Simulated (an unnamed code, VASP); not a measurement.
## BaS: VASP beside the unnamed code

```
Ba S
1.0
     0.00000    3.21180    3.16009
     3.21180    0.00000    3.16009
     3.21180    3.21180    0.00000
Ba S
1 1
Direct
  0.00000 0.00000 0.00000
  0.50000 0.50000 0.50000
```

Change from the starting cell: uniaxial_z strain -1.6%.

Alike in both runs: task single point; functional HSE06; k mesh 6 × 6 × 6; no spin polarisation.

|  | VASP | unnamed code |
| --- | --- | --- |
| version | VASP 6.6.1 | unnamed code |
| potentials or method | VASP PAW PBE potentials, release 64 (Ba_sv, S) | plane waves, PAW |
| plane-wave cutoff (eV) | 520 | 420 |
| occupations | gaussian, width 0.01 eV | fixed |
| valence electrons in the cell | 16 | 16 |

```tsv
	VASP	unnamed code	unnamed code less VASP
gap on the k mesh at the Fermi level (eV)	2.98	3.07	+0.097
pressure (GPa)	1.0	0.4	-0.54
traceless stress, the component that is largest in VASP (GPa)	0.98	0.90	-0.081
```

The unnamed code's warnings: stress exchange threshold loose, stress scf threshold loose.

Neither program's run includes spin-orbit coupling.
